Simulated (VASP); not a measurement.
Wanted: the native input for a VASP 6.6.1 run.

```
Task                   : single point
Functional             : PBE
Dispersion             : D3(BJ)
Potentials or basis    : VASP PAW PBE potentials, release 64 (C)
Cutoff                 : 520 eV
k mesh                 : 7 × 11 × 3
Occupations            : gaussian, width 0.05 eV
Spin                   : no spin polarisation
Dipole correction      : no
Further INCAR settings : ALGO = Normal; EDIFF = 1e-06; NBANDS = 31
```

The structure of C lies in POSCAR:

```
C
1.0
    0.0000000000      1.4231463890     -3.3609366400
   -2.4649618524      0.0000000000      0.0000000000
   -0.4108269754     11.7506994337      3.0984518336
C
10
Direct
    0.3530432366      1.2819775871      0.7081344776
    0.7504110841      0.3909249254      0.0544504475
    0.9010691223      0.8636880908      0.2178714550
    0.0517271604      0.3364512562      0.3812924625
    0.2023851985      0.8092144217      0.5447134701
    0.8002469540      0.8818382400      0.1089705600
   -0.0490950079      0.3546014054      0.2723915676
    0.1015630302      0.8273645708      0.4358125751
    0.2522210683      0.3001277362      0.5992335826
    0.4028791065      0.7728909016      0.7626545901
```

This cell differs from its parent crystal: the part above a cut slid along it.

One way to write it, as run:

INCAR

```
SYSTEM = C
PREC = Accurate
ENCUT = 520
EDIFF = 1E-6
ISMEAR = 0
SIGMA = 0.05
LREAL = .False.
LASPH = .True.
NELM = 100
ALGO = Normal
ISIF = 2
LWAVE = .False.
LCHARG = .False.
GGA = PE
IVDW = 12
NBANDS = 31
```

KPOINTS

```
Automatic mesh
0
Gamma
  7 11 3
  0 0 0
```

Potentials or basis: VASP PAW PBE potentials, release 64 (C).

Launch:

```console
$ cat potpaw_PBE.64/C/POTCAR > POTCAR
$ mpirun -np 1 vasp_std > vasp.out
```

It gave:

| Item | Value |
| --- | --- |
| Pressure | -0.9 GPa |
| Largest force | 2.450 eV/Å |
| Band gap on the k mesh | zero (bands 20 and 21 overlap by 0.02 eV) |
| Dispersion energy per atom | -0.138 eV |

Caveat: the cell differs from its parent crystal (the part above a cut slid along it); forces of over 1 eV/Å act on the atoms, so gaps and moduli don't describe the material at rest.

Run time: 7.4 min on 1 thread of Intel Xeon 8259CL, on a shared host, peak memory 0.37 GiB.
